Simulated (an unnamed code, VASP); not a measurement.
One calculation of Mn2ZnAs2, two programs

```
Mn Zn As
1.0
     4.33150    0.00000    0.00000
    -2.16575    3.75119    0.00000
     0.00000    0.00000    6.94478
Mn Zn As
2 1 2
Direct
  0.33333 0.66667 0.36944
  0.66667 0.33333 0.63056
  0.00000 0.00000 0.00000
  0.33333 0.66667 0.76793
  0.66667 0.33333 0.23207
```

Alike in both runs: task single point; functional PBE; k mesh 12 × 12 × 6; occupations gaussian, width 0.1 eV; collinear spin.

|  | VASP | unnamed code |
| --- | --- | --- |
| version | VASP 6.6.1 | unnamed code |
| potentials or method | VASP PAW PBE potentials, release 64 (Mn_pv, Zn, As) | scalar-relativistic, plane waves, PAW |
| plane-wave cutoff (eV) | 520 | 420 |
| valence electrons in the cell | 48 | 72 |

|  | VASP | unnamed code | unnamed code less VASP |
| --- | --- | --- | --- |
| gap on the k mesh at the Fermi level (eV) | none | none | - |
| pressure (GPa) | -8.7 | -8.7 | -0.07 |
| traceless stress, the component that is largest in VASP (GPa) | -0.83 | -0.81 | +0.021 |
| rms of the force components (eV/Å) | 0.268 | 0.272 | +0.0039 |
| net moment per atom (μB) | 0.00 | 0.00 | 0.000 |
| size of the moment on the site where the two differ most (μB) | 4.02 | 4.01 | -0.011 |

Site moments also hang on the region over which each program counts them. Atom by atom the forces differ by 0.004 eV/Å (rms over components). A gap of «none» marks a metal or a gap that the smearing closes. VASP's potentials hold 48 valence electrons a cell and the unnamed code's 72, so a difference there can come from the potentials and not from the codes.

How long it took:

- unnamed code: 209 s of wall time on 1 thread of an Arm Neoverse V1, started by `dft run input.yaml --threads 1 --pin off --max-ram 2560MiB --backend cpu --events-out ev --progress --plain --runs-dir out`.

Each time is that of a single run on a shared host, so it is rough. A run may also have computed things that aren't shown. The unnamed code was a development build. These times show the scale of the cost.
